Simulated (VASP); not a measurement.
# Al2O3 (P1) in VASP: further runs

Runs on Al2O3. Level: PBE. Tasks: single point.

Program: VASP 6.6.1. These are calculated values, not measurements. Logs are shortened: lines on timing, memory, paths and dates and some standing lists are left out, and cuts for length are marked.

**1. The cell of the first run**

The typed cell holds 20 atoms: a = 9.504 Å, b = 9.504 Å, c = 9.504 Å, α = 30.36°, β = 30.36°, γ = 30.36°.

**2. Single point, PBE**

INCAR

```
  PREC = Accurate
  ENCUT = 520
  EDIFF = 1E-6
  ISMEAR = -1
  SIGMA = 0.36
  LREAL = Auto
  LASPH = T
  NELM = 100
  ALGO = Normal
  ISIF = 2
  LWAVE = F
  LCHARG = F
  GGA = PE
  NBANDS = 64
```

KPOINTS

```
regular mesh
0
Gamma
  3 3 3
```

POSCAR

```
Al2O3
1.0
   -2.4885170000     -1.4367460000      9.0592210000
    2.4885170000     -1.4367460000      9.0592210000
    0.0000000000      2.8734920000      9.0592210000
Al O
8 12
Direct
    0.3065872803      0.3991725430      0.2620496605
    0.4206468255      0.5373026491      0.3515339788
    0.1163922928      0.2393570947      0.1741858023
    0.0458963283      0.1561226197      0.0159909669
    0.7496867554      0.9229224617      0.7961792141
    0.8669110908      1.0120577786      0.9276521414
    0.5857527186      0.8136394479      0.5832175965
    0.4635240783      0.6330628035      0.6001815269
    0.8674846055      0.6316011456      0.1584850268
    0.5511244375      0.1681654302      0.8888616500
    0.1563525484      0.8953067127      0.5458401265
    0.5560586841      0.9533234004      0.3229167412
    0.9161772227      0.3520259631      0.6477783318
    0.2251319027      0.7084317958      0.9337050215
    0.3587846285      0.0498456098      0.7123381099
   -0.0690915963      0.7066716394      0.4615431596
    0.6319076910      0.3181465232      0.1989518648
    0.0363963396      0.5368550466      0.7973631512
    0.4285675729      0.8355167720      0.1419416258
    0.8116033500      0.1596889769      0.4270067101
```

Potentials or basis: VASP PAW PBE potentials, release 64 (Al, O).

Run with:

```console
cat potpaw_PBE.64/Al/POTCAR potpaw_PBE.64/O/POTCAR > POTCAR
mpirun -np 1 vasp_std > vasp.out
```

OUTCAR:

```text
PREC = Accurate
   ENCUT = 520
   EDIFF = 1E-6
   ISMEAR = -1
   LREAL = Auto
   LASPH = T
   NELM = 100
   ISIF = 2
   GGA = PE

 ion  position               nearest neighbor table
   1  0.307  0.399  0.262-  14 1.84  13 1.99  17 2.00  12 2.17  16 2.18  15 2.43   7 2.55   7 2.97
                             6 3.03   2 3.10   7 3.14   6 3.23
   2  0.421  0.537  0.352-  19 1.54  17 1.86  20 2.08  18 2.14  16 2.63   4 2.92   4 2.95   5 3.00
                             1 3.10   4 3.11   5 3.23   3 3.36
   3  0.116  0.239  0.174-  20 1.84  11 1.88  10 1.97   9 1.99  19 2.11  18 2.22   5 2.83   4 2.84
                             5 2.88   5 3.08   8 3.11   8 3.23   2 3.36
   4  0.046  0.156  0.016-  15 1.80  17 1.80  18 2.05  20 2.30  19 2.46  16 2.50   3 2.84   2 2.92
                             2 2.95   2 3.11
   5  0.750  0.923  0.796-  20 1.68  10 1.69  19 1.78  18 1.90  11 2.03   9 2.37   3 2.83   3 2.88
                             2 3.00   6 3.06   3 3.08   2 3.23
   6  0.867  0.012  0.928-  14 1.74  12 1.80  13 1.83   9 2.05  10 2.15  11 2.53   8 2.91   8 3.01
                             1 3.03   7 3.03   5 3.06   8 3.22   1 3.23   7 3.28
   7  0.586  0.814  0.583-  12 1.69  16 1.69  15 1.74  14 2.08  13 2.10   1 2.55   8 2.64   1 2.97
                             6 3.03   1 3.14   6 3.28
   8  0.464  0.633  0.600-  11 1.68  12 1.94  10 2.10  14 2.10   9 2.13   7 2.64   6 2.91   6 3.01
                             3 3.11   6 3.22   3 3.23
   9  0.867  0.632  0.158-   3 1.99   6 2.05   8 2.13   5 2.37
  10  0.551  0.168  0.889-   5 1.69   3 1.97   8 2.10   6 2.15
  11  0.156  0.895  0.546-   8 1.68   3 1.88   5 2.03   6 2.53
  12  0.556  0.953  0.323-   7 1.69   6 1.80   8 1.94   1 2.17
  13  0.916  0.352  0.648-   6 1.83   1 1.99   7 2.10
  14  0.225  0.708  0.934-   6 1.74   1 1.84   7 2.08   8 2.10
  15  0.359  0.050  0.712-   7 1.74   4 1.80   1 2.43
  16  0.931  0.707  0.462-   7 1.69   1 2.18   4 2.50   2 2.63
  17  0.632  0.318  0.199-   4 1.80   2 1.86   1 2.00
  18  0.036  0.537  0.797-   5 1.90   4 2.05   2 2.14   3 2.22
  19  0.429  0.836  0.142-   2 1.54   5 1.78   3 2.11   4 2.46
  20  0.812  0.160  0.427-   5 1.68   3 1.84   2 2.08   4 2.30

  LATTYP: Found a trigonal (rhomboedric) cell.
 ALAT       =     9.5040223619
 COS(alpha) =     0.8628814103

  Lattice vectors:

 A1 = (  -2.4885170000,  -1.4367460000,   9.0592210000)
 A2 = (   2.4885170000,  -1.4367460000,   9.0592210000)
 A3 = (   0.0000000000,   2.8734920000,   9.0592210000)

Analysis of symmetry for initial positions (statically):
=====================================================================
 Subroutine PRICEL returns:
 Original cell was already a primitive cell.

 Routine SETGRP: Setting up the symmetry group for a
 trigonal (rhombohedral) supercell.

 Subroutine GETGRP returns: Found  1 space group operations
[... 153 lines left out ...]
   NELECT =      96.0000    total number of electrons
   NUPDOWN=      -1.0000    fix difference up-down
   EMIN   =  10.00;   EMAX   =-10.00  energy-range for DOS
   EFERMI =   0.00;   METHOD = LEGACY
   ISMEAR =    -1;   SIGMA  =   0.36  broadening in eV -4-tet -1-fermi 0-gaus
   EFERMI_NEDOS =   21; number of points for ismear=-14 and -15
   IALGO  =     38    algorithm
   IMIX   =      4    mixing-type and parameters
     AMIX     =   0.40;   BMIX     =  1.00
     AMIX_MAG =   1.60;   BMIX_MAG =  1.00
  volume/ion in A,a.u.               =       9.72        65.57
  Fermi-wavevector in a.u.,A,eV,Ry     =   1.294129  2.445550 22.786638  1.674771
  Thomas-Fermi vector in A             =   2.425732
   LORBIT       =      0    0 simple, 1 ext, 2 COOP (PROOUT), +10 PAW based schemes
   GGA     = PE    functional components
   LHFCALC =     F    Hartree Fock is set to
   AEXX    =    0.0000 exact exchange contribution
   IVDW    =     0    specifies the selected vdW correction
   LEPSILON=     F    determine dielectric tensor
   LRPA    =     F    only Hartree local field effects (RPA)
 non-spin polarized calculation
  energy-cutoff  :      520.00
  volume of cell :      194.34
 maximum number of plane-waves:      5247
 NGX is ok and might be reduce to    72
   NGX = 35   NGY = 35   NGZ = 35

 number of electron      95.9999999 magnetization

 Free energy of the ion-electron system (eV)
  ---------------------------------------------------
  ext. energy  EPLUGINS =         0.00000000
  ---------------------------------------------------
  free energy    TOTEN  =      -135.92172375 eV

  energy without entropy =     -135.77151774  energy(sigma->0) =     -135.84662074

 E-fermi :   7.7752     XC(G=0): -11.0215

 val. band max:        6.4707338655   @ k =   0.0000   0.0000   0.0000
 cond. band min:       8.1402014333   @ k =   0.0000   0.0000   0.0000
 fundamental gap:      1.6694675678
 Fermi energy:         7.7752182832

 k-point     1 :       0.0000    0.0000    0.0000
  band No.  band energies     occupation
      1     -14.4886      2.00000
      2     -13.7964      2.00000
      3     -13.1441      2.00000
      4     -12.5073      2.00000
      5     -12.3554      2.00000
      6     -12.0093      2.00000
[... 871 lines left out ...]
     59      14.1445      0.00000
     60      14.3875      0.00000
 [bands above 60 left out]

------------------------ aborting loop because EDIFF is reached ----------------------------------------

  FORCE on cell =-STRESS in cart. coord.  units (eV):
  Direction    XX          YY          ZZ          XY          YZ          ZX
  --------------------------------------------------------------------------------------
  -------------------------------------------------------------------------------------
  Total        0.7673858      5.0637304     11.2160785     -8.9946261     -1.8002145     -2.4150478
  in kB        6.3264728     41.7463437     92.4674559    -74.1533857    -14.8413061    -19.9101070
  external PRESSURE =      46.8467575 kB  Pullay stress =       0.0000000 kB

 VOLUME and BASIS-vectors are now :
 -----------------------------------------------------------------------------
  energy-cutoff  :      520.00
  volume of cell :      194.34
      direct lattice vectors                 reciprocal lattice vectors
    -2.488517000 -1.436746000  9.059221000    -0.200922879 -0.116002875  0.036794922
     2.488517000 -1.436746000  9.059221000     0.200922879 -0.116002875  0.036794922
     0.000000000  2.873492000  9.059221000     0.000000000  0.232005750  0.036794922

 POSITION                                       TOTAL-FORCE (eV/Angst)
 -----------------------------------------------------------------------------------
      0.23040     -0.26100      8.76760         2.780486      2.418705      2.347878
      0.29030     -0.36620     11.86290        -4.515009      7.126215     -4.497653
      0.30600     -0.01060      4.80080         0.239458     -0.103287      1.389408
      0.27430     -0.24430      1.97500         0.895826      0.057660     -0.804407
      0.43110     -0.11530     22.36530        -4.898763      0.864186      0.339132
     -2.12732      1.40275     16.36658         0.048806     -0.038887     -3.152025
[... 12 lines left out ...]
      1.01270     -1.40830     12.73750         4.655002     -4.988337      1.040712
     -1.62230     -0.16850     12.66750         3.229653     -2.990088     -2.303187
 -----------------------------------------------------------------------------------
    total drift:                               -0.002241     -0.003710     -0.003502

  FREE ENERGIE OF THE ION-ELECTRON SYSTEM (eV)
  ---------------------------------------------------
  free  energy   TOTEN  =      -135.9217237453 eV

  energy  without entropy=     -135.7715177368  energy(sigma->0) =     -135.84662074
```

OSZICAR:

```text
N       E                     dE             d eps       ncg     rms          rms(c)
DAV:   1     0.502463948047E+03    0.50246E+03   -0.50014E+04  1792   0.141E+03
DAV:   2    -0.119075962693E+03   -0.62154E+03   -0.59697E+03  2240   0.301E+02
DAV:   3    -0.156525295667E+03   -0.37449E+02   -0.37187E+02  2136   0.787E+01
DAV:   4    -0.156934005364E+03   -0.40871E+00   -0.40786E+00  2128   0.901E+00
DAV:   5    -0.156940561615E+03   -0.65563E-02   -0.65546E-02  2112   0.109E+00    0.270E+01
DAV:   6    -0.136127309366E+03    0.20813E+02   -0.81210E+01  2024   0.354E+01    0.100E+01
DAV:   7    -0.136008106363E+03    0.11920E+00   -0.23047E+00  2128   0.691E+00    0.507E+00
DAV:   8    -0.135913917487E+03    0.94189E-01   -0.25805E-01  2088   0.263E+00    0.197E+00
DAV:   9    -0.135918886691E+03   -0.49692E-02   -0.72338E-02  2152   0.164E+00    0.450E-01
DAV:  10    -0.135921051850E+03   -0.21652E-02   -0.14866E-02  2120   0.639E-01    0.308E-01
DAV:  11    -0.135921510812E+03   -0.45896E-03   -0.21592E-03  2160   0.289E-01    0.145E-01
DAV:  12    -0.135921717170E+03   -0.20636E-03   -0.61400E-04  2024   0.121E-01    0.433E-02
DAV:  13    -0.135921720268E+03   -0.30979E-05   -0.67795E-05  2144   0.466E-02    0.241E-02
DAV:  14    -0.135921724140E+03   -0.38720E-05   -0.18811E-05  2024   0.201E-02    0.896E-03
DAV:  15    -0.135921723745E+03    0.39469E-06   -0.36454E-06  2016   0.113E-02
   1 F= -.13592172E+03 E0= -.13584662E+03  d E =-.150206E+00
```

Run time: 11 min. Hardware: 1 thread of AMD EPYC 9R45 (Zen 5), shared host; peak memory 0.69 GiB.

What came out:

| Item | Value |
| --- | --- |
| Free energy | -135.9217 eV |
| Pressure | 4.7 GPa |
| Largest force | 9.560 eV/Å |
| Band gap on the k mesh | 1.67 eV |

Forces in eV/Å, atoms in the order of the input:
```
Al   2.780  2.419  2.348
Al  -4.515  7.126 -4.498
Al   0.239 -0.103  1.389
Al   0.896  0.058 -0.804
Al  -4.899  0.864  0.339
Al   0.049 -0.039 -3.152
Al  -2.484  3.029  3.341
Al  -2.571 -1.228 -0.585
O   -1.899  2.233 -2.602
O    5.438 -1.785  4.069
O    1.948  0.365  1.199
O    3.265 -1.431  1.947
O    0.266  2.178 -4.075
O   -4.338 -1.679  1.196
O    1.815  2.649  0.911
O   -3.050 -5.221  2.795
O    2.672 -2.162 -1.758
O   -3.497  0.704 -0.798
O    4.655 -4.988  1.041
O    3.230 -2.990 -2.303
```

Levels at points of the mesh, in eV from the valence-band top:
```
           k point  band 44  band 45  band 46  band 47  band 48  band 49  band 50  band 51  band 52  band 53
(0.00, 0.00, 0.00)    -1.28    -1.25    -0.87    -0.58     0.00     1.67     3.61     4.41     5.40     6.04
```

Caveat: the k points lie up to 0.49 Å⁻¹ apart; an odd mesh through Γ misses points on the zone boundary, where band edges can lie; forces of over 1 eV/Å act on the atoms, so gaps and moduli don't describe the material at rest.

(Continued in part 2 of 2.)
